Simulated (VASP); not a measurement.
A run of VASP 6.6.1 is set up as follows.

The input INCAR:

```
SYSTEM = Pd3ICl
PREC = Accurate
ENCUT = 600
EDIFF = 1E-6
ISMEAR = 0
SIGMA = 0.1
LREAL = .FALSE.
LASPH = .TRUE.
NELM = 100
ALGO = Normal
ISIF = 3
LWAVE = .FALSE.
LCHARG = .FALSE.
GGA = PE
IBRION = 2
NSW = 100
EDIFFG = -0.01
```

The input KPOINTS:

```
regular mesh
0
G
  8 8 8
  0 0 0
```

Contents of POSCAR:

```
Pd3ICl
1.0
    5.0640366660      0.0000000000      0.0000000000
    0.0000000000      5.0640366660      0.0000000000
    0.0000000000      0.0000000000      5.0640366660
Pd I Cl
3 1 1
Direct
    0.5000000000      0.5000000000      0.0000000000
    0.0000000000      0.5000000000      0.5000000000
    0.5000000000      0.0000000000      0.5000000000
    0.5000000000      0.5000000000      0.5000000000
    0.0000000000      0.0000000000      0.0000000000
```

Potentials or basis: VASP PAW PBE potentials, release 64 (Pd, I, Cl).

Launch:

```bash
$ cat potpaw_PBE.64/Pd/POTCAR potpaw_PBE.64/I/POTCAR potpaw_PBE.64/Cl/POTCAR > POTCAR
$ mpirun -np 1 vasp_std > vasp.out
```

Question: What does it give for the space group after relaxing (to 0.1 Å)?

Answer: Pm-3m (No. 221).

Question: What does it give for the relaxed cell?

Answer: a = 5.068 Å, b = 5.068 Å, c = 5.068 Å, α = 90.00°, β = 90.00°, γ = 90.00°.

Question: Predict the relaxed volume.

Answer: 26.03 Å³/atom.

Question: Estimate the band gap on the k mesh.

Answer: Zero (bands 22 and 23 overlap by 1.08 eV).

Final structure:
```xyz
5
Lattice="5.0677 0.0000 0.0000 0.0000 5.0677 0.0000 0.0000 0.0000 5.0677" Properties=species:S:1:pos:R:3 pbc="T T T"
Pd    2.5339    2.5339    0.0000
Pd    0.0000    2.5339    2.5339
Pd    2.5339    0.0000    2.5339
I     2.5339    2.5339    2.5339
Cl    0.0000    0.0000    0.0000
```

Caveat: spin-orbit coupling is left out, which moves the levels of the heavy elements.

The PBE cell relaxation behind this (5 atoms in its input) took 2.7 min on one MPI rank of Intel Xeon Platinum 8259CL (Skylake/Cascade Lake). The host was shared with other jobs, which can slow a run.
